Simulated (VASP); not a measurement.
# BN (P6_3/mmc) in VASP: notebook

BN is run at these levels: LDA; tasks: single point.

All numbers are computed with VASP 6.6.1; they aren't measurements. Logs are shortened: lines on timing, memory, paths and dates and some standing lists are left out, and cuts for length are marked.

**1. The cell of the first run**

Symmetry: P6_3/mmc, No. 194, hexagonal system. The conventional cell has a = 2.880 Å, b = 2.880 Å, c = 6.661 Å, α = 90.00°, β = 90.00°, γ = 120.00°. B (site symmetry -6m2) has 3 N at 1.66 Å within 2.2 Å. Within 2.2 Å of N (site symmetry -6m2) lie 3 B at 1.66 Å.

**2. Single point, LDA (strain +0.1500 x Voigt [1, 1, 0, 0, 0, 0])**

INCAR

```
ALGO = Normal
EDIFF = 1E-6
ENCUT = 600
GGA = CA
GGA_COMPAT = False
ISIF = 2
ISMEAR = 0
LASPH = True
LCHARG = False
LREAL = False
LWAVE = False
NBANDS = 16
NELM = 120
PREC = Accurate
SIGMA = 0.05
```

KPOINTS

```
k-points
0
Gamma
  12 12 4
```

POSCAR

```
BN
1.0
    2.8795904600      0.0000000000      0.0000000000
   -1.4397952300      2.4937984908      0.0000000000
    0.0000000000      0.0000000000      6.6612000000
B N
2 2
Direct
    0.3333333333      0.6666666667      0.2500000000
    0.6666666667      0.3333333333      0.7500000000
    0.3333333333      0.6666666667      0.7500000000
    0.6666666667      0.3333333333      0.2500000000
```

Potentials or basis: VASP PAW LDA potentials, release 64 (B, N).

The run is started by

```sh
> cat potpaw_LDA.64/B/POTCAR potpaw_LDA.64/N/POTCAR > POTCAR
> mpirun -np 1 vasp_std > vasp.out
```

OUTCAR:

```text
EDIFF = 1E-6
   ENCUT = 600
   GGA = CA
   ISIF = 2
   ISMEAR = 0
   LASPH = True
   LREAL = False
   NELM = 120
   PREC = Accurate

 ion  position               nearest neighbor table
   1  0.333  0.667  0.250-   4 1.66   4 1.66   4 1.66
   2  0.667  0.333  0.750-   3 1.66   3 1.66   3 1.66
   3  0.333  0.667  0.750-   2 1.66   2 1.66   2 1.66
   4  0.667  0.333  0.250-   1 1.66   1 1.66   1 1.66

  LATTYP: Found a hexagonal cell.
 ALAT       =     2.8795904600
 C/A-ratio  =     2.3132456134

  Lattice vectors:

 A1 = (   2.8795904600,   0.0000000000,   0.0000000000)
 A2 = (  -1.4397952300,   2.4937984908,   0.0000000000)
 A3 = (   0.0000000000,   0.0000000000,   6.6612000000)

Analysis of symmetry for initial positions (statically):
=====================================================================
 Subroutine PRICEL returns:
 Original cell was already a primitive cell.

 Routine SETGRP: Setting up the symmetry group for a
 hexagonal supercell.

 Subroutine GETGRP returns: Found 24 space group operations
 (whereof 12 operations were pure point group operations)
 out of a pool of 24 trial point group operations.

The static configuration has the point symmetry D_3d.
 The point group associated with its full space group is D_6h.

Analysis of symmetry for dynamics (positions and initial velocities):
=====================================================================
 Subroutine PRICEL returns:
 Original cell was already a primitive cell.

 Routine SETGRP: Setting up the symmetry group for a
 hexagonal supercell.

 Subroutine GETGRP returns: Found 24 space group operations
 (whereof 12 operations were pure point group operations)
 out of a pool of 24 trial point group operations.

The dynamic configuration has the point symmetry D_3d.
 The point group associated with its full space group is D_6h.

 Subroutine INISYM returns: Found 24 space group operations
 (whereof 12 operations are pure point group operations),
 and found     1 'primitive' translations

----------------------------------------------------------------------------------------

                                     Primitive cell

[... 91 lines left out ...]
   LASPH  =      T    aspherical Exc in radial PAW
   ENCUT  =  600.0 eV  44.10 Ry    6.64 a.u.   5.75  5.75 13.30*2*pi/ulx,y,z
   NELM   =    120;   NELMIN=  2; NELMDL= -5     # of ELM steps
   EDIFF  = 0.1E-05   stopping-criterion for ELM
   LREAL  =      F    real-space projection
   EDIFFG = 0.1E-04   stopping-criterion for IOM
   NSW    =      0    number of steps for IOM
   IBRION =     -1    ionic relax: 0-MD 1-quasi-New 2-CG
   NFREE  =      0    steps in history (QN), initial steepest desc. (CG)
   ISIF   =      2    stress and relaxation
   ISYM   =      2    0-nonsym 1-usesym 2-fastsym
   POTIM  = 0.5000    time-step for ionic-motion
   TEBEG  =    0.0;   TEEND  =   0.0 temperature during run
   PSTRESS=    0.0 pullay stress
   NELECT =      16.0000    total number of electrons
   NUPDOWN=      -1.0000    fix difference up-down
   EMIN   =  10.00;   EMAX   =-10.00  energy-range for DOS
   EFERMI =   0.00;   METHOD = LEGACY
   ISMEAR =     0;   SIGMA  =   0.05  broadening in eV -4-tet -1-fermi 0-gaus
   EFERMI_NEDOS =   21; number of points for ismear=-14 and -15
   IALGO  =     38    algorithm
   IMIX   =      4    mixing-type and parameters
     AMIX     =   0.40;   BMIX     =  1.00
     AMIX_MAG =   1.60;   BMIX_MAG =  1.00
  volume/ion in A,a.u.               =      11.96        80.70
  Fermi-wavevector in a.u.,A,eV,Ry     =   1.136405  2.147495 17.570800  1.291417
  Thomas-Fermi vector in A             =   2.273111
   LORBIT       =      0    0 simple, 1 ext, 2 COOP (PROOUT), +10 PAW based schemes
   GGA     = CA    functional components
   LHFCALC =     F    Hartree Fock is set to
   AEXX    =    0.0000 exact exchange contribution
   IVDW    =     0    specifies the selected vdW correction
   LEPSILON=     F    determine dielectric tensor
   LRPA    =     F    only Hartree local field effects (RPA)
 non-spin polarized calculation
 Gauss-broadening in eV      SIGMA  =   0.05
  energy-cutoff  :      600.00
  volume of cell :       47.83
 maximum number of plane-waves:      1614
 NGX is ok and might be reduce to    24

 number of electron      16.0000001 magnetization

 Free energy of the ion-electron system (eV)
  ---------------------------------------------------
  ext. energy  EPLUGINS =         0.00000000
  ---------------------------------------------------
  free energy    TOTEN  =       -34.46897747 eV

  energy without entropy =      -34.46897747  energy(sigma->0) =      -34.46897747

 E-fermi :   0.8356     XC(G=0):  -9.6309

 val. band max:        0.5872485926   @ k =   0.3333   0.2500   0.0000
 cond. band min:       3.8925646388   @ k =   0.5000  -0.0000   0.0000
 fundamental gap:      3.3053160462
 Fermi energy:         0.8356076368

 k-point     1 :       0.0000    0.0000    0.0000
  band No.  band energies     occupation
      1     -14.8541      2.00000
      2     -14.5093      2.00000
      3      -4.0591      2.00000
      4      -1.6450      2.00000
      5      -1.1241      2.00000
      6      -1.1241      2.00000
[... 433 lines left out ...]
      3      -5.4991      2.00000
      4      -5.4118      2.00000
      5      -2.6224      2.00000
      6      -2.5426      2.00000
[... 8 lines left out ...]
     15      13.2122      0.00000
     16      13.2886      0.00000

 [... further k-points ...]

------------------------ aborting loop because EDIFF is reached ----------------------------------------

  FORCE on cell =-STRESS in cart. coord.  units (eV):
  Direction    XX          YY          ZZ          XY          YZ          ZX
  --------------------------------------------------------------------------------------
  -------------------------------------------------------------------------------------
  Total      -24.9144713    -24.9144713     -0.5489340      0.0000000      0.0000000      0.0000000
  in kB     -834.4833986   -834.4833986    -18.3859537      0.0000000      0.0000000      0.0000000
  external PRESSURE =    -562.4509169 kB  Pullay stress =       0.0000000 kB

 VOLUME and BASIS-vectors are now :
 -----------------------------------------------------------------------------
  energy-cutoff  :      600.00
  volume of cell :       47.83
      direct lattice vectors                 reciprocal lattice vectors
     2.879590460  0.000000000  0.000000000     0.347271605  0.200497354  0.000000000
    -1.439795230  2.493798491  0.000000000     0.000000000  0.400994709  0.000000000
     0.000000000  0.000000000  6.661200000     0.000000000  0.000000000  0.150123101

 POSITION                                       TOTAL-FORCE (eV/Angst)
 -----------------------------------------------------------------------------------
     -0.00000      1.66253      1.66530         0.000000      0.000000      0.000000
      1.43980      0.83127      4.99590        -0.000000     -0.000000      0.000000
     -0.00000      1.66253      4.99590        -0.000000      0.000000      0.000000
      1.43980      0.83127      1.66530         0.000000     -0.000000      0.000000
 -----------------------------------------------------------------------------------
    total drift:                               -0.000000      0.000000      0.000000

  FREE ENERGIE OF THE ION-ELECTRON SYSTEM (eV)
  ---------------------------------------------------
  free  energy   TOTEN  =       -34.4689774678 eV

  energy  without entropy=      -34.4689774678  energy(sigma->0) =      -34.46897747
```

It took 38 s on 1 thread of Intel Xeon (Emerald Rapids), shared host; peak memory 0.17 GiB.

What came out:

- Free energy: -34.4690 eV
- Pressure: -56.2 GPa
- Band gap on the k mesh: 3.31 eV (least direct gap 3.46 eV)

Stress tensor (GPa, compression positive):
```
-83.45   0.00   0.00
  0.00 -83.45   0.00
  0.00   0.00  -1.84
```

Caveat: the cell differs from its parent crystal (strain +0.1500 x Voigt [1, 1, 0, 0, 0, 0]); the stress differs along the axes, from -83 to -2 GPa. A k mesh can miss the band edges.

**3. Single point, LDA (strain +0.0750 x Voigt [1, 1, 0, 0, 0, 0])**

INCAR

```
SYSTEM = BN
PREC = Accurate ; ENCUT = 600
EDIFF = 1E-6 ; ISMEAR = 0
SIGMA = 0.05 ; LREAL = .False.
LASPH = .True. ; NELM = 120
ALGO = Normal ; ISIF = 2
LWAVE = .False. ; LCHARG = .True.
GGA = CA ; LELF = .True.
LVHAR = .True. ; NBANDS = 16
GGA_COMPAT = .False.
```

KPOINTS

```
Automatic mesh
0
Gamma
  12 12 4
  0 0 0
```

Changes to POSCAR since step 2:

```diff
@@ -2,4 +2,4 @@
 1.0
-    2.8795904600      0.0000000000      0.0000000000
-   -1.4397952300      2.4937984908      0.0000000000
+    2.6917910821      0.0000000000      0.0000000000
+   -1.3458955411      2.3311594588      0.0000000000
     0.0000000000      0.0000000000      6.6612000000
```

Potentials or basis: VASP PAW LDA potentials, release 64 (B, N).

The run is started by

```sh
> cat potpaw_LDA.64/B/POTCAR potpaw_LDA.64/N/POTCAR > POTCAR
> mpirun -np 1 vasp_std > vasp.out
```

OUTCAR:

```text
SYSTEM = BN
   PREC = Accurate
   ENCUT = 600
   EDIFF = 1E-6
   ISMEAR = 0
   LREAL = .False.
   LASPH = .True.
   NELM = 120
   ISIF = 2
   GGA = CA

 ion  position               nearest neighbor table
   1  0.333  0.667  0.250-   4 1.55   4 1.55   4 1.55
   2  0.667  0.333  0.750-   3 1.55   3 1.55   3 1.55
   3  0.333  0.667  0.750-   2 1.55   2 1.55   2 1.55
   4  0.667  0.333  0.250-   1 1.55   1 1.55   1 1.55

  LATTYP: Found a hexagonal cell.
 ALAT       =     2.6917910821
 C/A-ratio  =     2.4746348423

  Lattice vectors:

 A1 = (   2.6917910821,   0.0000000000,   0.0000000000)
 A2 = (  -1.3458955411,   2.3311594588,   0.0000000000)
 A3 = (   0.0000000000,   0.0000000000,   6.6612000000)

Analysis of symmetry for initial positions (statically):
=====================================================================
 Subroutine PRICEL returns:
 Original cell was already a primitive cell.

 Routine SETGRP: Setting up the symmetry group for a
 hexagonal supercell.

 Subroutine GETGRP returns: Found 24 space group operations
 (whereof 12 operations were pure point group operations)
[... 175 lines left out ...]
 fundamental gap:      3.6808627498
 Fermi energy:         1.5948745395

 k-point     1 :       0.0000    0.0000    0.0000
  band No.  band energies     occupation
      1     -15.1368      2.00000
      2     -14.8085      2.00000
      3      -4.0995      2.00000
      4      -1.7808      2.00000
      5      -0.2984      2.00000
      6      -0.2984      2.00000
[... 433 lines left out ...]
      3      -5.1602      2.00000
      4      -5.0862      2.00000
      5      -2.1245      2.00000
      6      -2.0642      2.00000
[... 8 lines left out ...]
     15      15.6655      0.00000
     16      16.4999      0.00000

 [... further k-points ...]

------------------------ aborting loop because EDIFF is reached ----------------------------------------

  FORCE on cell =-STRESS in cart. coord.  units (eV):
  Direction    XX          YY          ZZ          XY          YZ          ZX
  --------------------------------------------------------------------------------------
  -------------------------------------------------------------------------------------
  Total      -15.9646144    -15.9646144     -0.3147470      0.0000000     -0.0000000     -0.0000000
  in kB     -611.9320649   -611.9320649    -12.0644193      0.0000000     -0.0000000     -0.0000000
  external PRESSURE =    -411.9761831 kB  Pullay stress =       0.0000000 kB

 VOLUME and BASIS-vectors are now :
 -----------------------------------------------------------------------------
  energy-cutoff  :      600.00
  volume of cell :       41.80
      direct lattice vectors                 reciprocal lattice vectors
     2.691791082  0.000000000  0.000000000     0.371499856  0.214485542  0.000000000
    -1.345895541  2.331159459  0.000000000     0.000000000  0.428971084  0.000000000
     0.000000000  0.000000000  6.661200000     0.000000000  0.000000000  0.150123101

 POSITION                                       TOTAL-FORCE (eV/Angst)
 -----------------------------------------------------------------------------------
     -0.00000      1.55411      1.66530         0.000000      0.000000      0.000000
      1.34590      0.77705      4.99590        -0.000000      0.000000      0.000000
     -0.00000      1.55411      4.99590        -0.000000      0.000000      0.000000
      1.34590      0.77705      1.66530         0.000000     -0.000000      0.000000
 -----------------------------------------------------------------------------------
    total drift:                               -0.000000      0.000000      0.000000

  FREE ENERGIE OF THE ION-ELECTRON SYSTEM (eV)
  ---------------------------------------------------
  free  energy   TOTEN  =       -37.2665634706 eV

  energy  without entropy=      -37.2665634706  energy(sigma->0) =      -37.26656347
```

stdout:

```text
POSCAR found type information on POSCAR B N
 POSCAR found :  2 types and       4 ions
 scaLAPACK will be used
 LDA part: xc-table for (Slater(with rela. corr.)+CA(PZ))
 , standard interpolation
 POSCAR, INCAR and KPOINTS ok, starting setup
 FFT: planning ... GRIDC
 FFT: planning ... GRID_SOFT
 FFT: planning ... GRID
 WAVECAR not read
 entering main loop
```

Run time: 31 s. Hardware: 1 thread of Intel Xeon 8481C, shared host; peak memory 0.17 GiB.

What came out:

| Property | Result |
| --- | --- |
| Free energy | -37.2666 eV |
| Pressure | -41.2 GPa |
| Band gap on the k mesh | 3.68 eV (least direct gap 3.96 eV) |

Caveat: the cell differs from its parent crystal (strain +0.0750 x Voigt [1, 1, 0, 0, 0, 0]); the stress differs along the axes, from -61 to -1 GPa.
